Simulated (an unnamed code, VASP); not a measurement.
**Two plane-wave programs on GaMo**

```
CELL_PARAMETERS angstrom
4.58539 0.00000 0.00000
0.00000 2.74897 0.00000
0.00000 0.00000 4.86611
ATOMIC_POSITIONS crystal
Ga 0.75000 0.00000 0.65928
Ga 0.25000 0.00000 0.34072
Mo 0.75000 0.50000 0.15281
Mo 0.25000 0.50000 0.84719
```

Alike in both runs: functional PBE; k mesh 10 × 16 × 10; occupations gaussian, width 0.1 eV; no spin polarisation.

The unnamed code relaxed the structure, and its values are those at the end. VASP's run is a single point on that final structure, the one shown.

```csv
,VASP,unnamed code
version,VASP 6.6.1,unnamed code
potentials or method,"VASP PAW PBE potentials, release 64 (Ga_d, Mo_sv)","scalar-relativistic, plane waves, PAW"
plane-wave cutoff (eV),520,420
valence electrons in the cell,54,54
```

```tsv
	VASP	unnamed code	unnamed code less VASP
gap on the k mesh at the Fermi level (eV)	none	none	-
pressure (GPa)	0.5	0.0	-0.43
rms of the force components (eV/Å)	0.004	0.001	-0.0032
```

A gap of «none» marks a metal or a gap that the smearing closes.

How long it took:

|  | unnamed code | VASP |
| --- | --- | --- |
| wall time | 151 s | not given |
| run on | 1 thread | 1 core |
| processor | Arm Neoverse V2 | Intel Xeon 6975P-C (Granite Rapids) |
| launch command | `dft run input.yaml --threads 1 --pin off --max-ram 2560MiB --backend cpu --events-out ev --progress --plain --runs-dir out` | `mpirun -np 1 vasp_std > vasp.out` |

Each time is that of a single run on a shared host, so it is rough. The unnamed code's time covers its whole relaxation, of 5 steps. The unnamed code was a development build.
